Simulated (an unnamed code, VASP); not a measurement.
One calculation of Sc, two programs

Contents of INCAR:

```
SYSTEM = Sc
ALGO     = Normal         ! electronic algorithm
EDIFF    = 1E-6           ! SCF threshold, eV
ENCUT    = 520            ! plane-wave cutoff, eV
GGA      = PS             ! functional
ISIF     = 2              ! what is computed and relaxed
ISMEAR   = 0              ! smearing method
LASPH    = .TRUE.         ! aspherical terms in the spheres
LCHARG   = .FALSE.        ! write CHGCAR
LREAL    = .FALSE.        ! projectors in reciprocal space
LWAVE    = .FALSE.        ! write WAVECAR
NBANDS   = 12             ! bands
NELM     = 60             ! most SCF steps
PREC     = Accurate       ! precision mode
SIGMA    = 0.15           ! smearing width, eV
```

File KPOINTS:

```
k-points
0
G
  18 18 18
  0 0 0
```

The input POSCAR:

```
Sc
1.0
    0.0000000000      2.2023850000      2.3386150000
    2.2023850000      0.0000000000      2.3386150000
    2.2023850000      2.2023850000      0.0000000000
Sc
1
Direct
    0.0000000000      0.0000000000      0.0000000000
```

Input for the unnamed code:

```yaml
crystal:
  lattice:
    - [0.0, 2.202385, 2.338615]
    - [2.202385, 0.0, 2.338615]
    - [2.202385, 2.202385, 0.0]
  atoms:
    - { symbol: Sc, position: [0.0, 0.0, 0.0] }
basis:
  ecutwfc: 420
kpoints:
  mp_grid: { grid: [18, 18, 18] }
hamiltonian:
  xc: pbesol
scf:
  occupations: { method: gaussian, width: 0.15 }
output:
  forces: true
  stress: true
  eigenvalues: true
  write_density: true
  write_potential: true
  elf: true
  volumetric_format: npy
```

Change from the starting cell: strain -0.030 along x and y, +0.030 along z, atoms carried along.

Alike in both runs: task single point; functional PBEsol; k mesh 18 × 18 × 18; occupations gaussian, width 0.15 eV; no spin polarisation.

|  | VASP | unnamed code |
| --- | --- | --- |
| version | VASP 6.6.1 | unnamed code |
| potentials or method | VASP PAW PBE potentials, release 64 (Sc_sv) | scalar-relativistic, plane waves, PAW |
| plane-wave cutoff (eV) | 520 | 420 |
| valence electrons in the cell | 11 | 11 |

|  | VASP | unnamed code | unnamed code less VASP |
| --- | --- | --- | --- |
| gap on the k mesh at the Fermi level (eV) | none | none | - |
| pressure (GPa) | 2.3 | 2.3 | -0.01 |
| traceless stress, the component that is largest in VASP (GPa) | -1.35 | -1.34 | +0.007 |

VASP's potentials were made for PBE, not for PBEsol. A gap of «none» marks a metal or a gap that the smearing closes.

Run times:

|  | unnamed code | VASP |
| --- | --- | --- |
| wall time | 7 s | not given |
| run on | 1 thread | 1 core |
| processor | Arm Neoverse V1 | Intel Xeon 8259CL |
| launch command | `dft run input.yaml --threads 1 --pin off --max-ram 2560MiB --backend cpu --events-out ev --progress --plain --runs-dir out` | `mpirun -np 1 vasp_std > vasp.out` |

Each time is that of a single run on a host shared with other jobs, which can slow it. A run may also have computed things that aren't shown. The unnamed code was a development build.
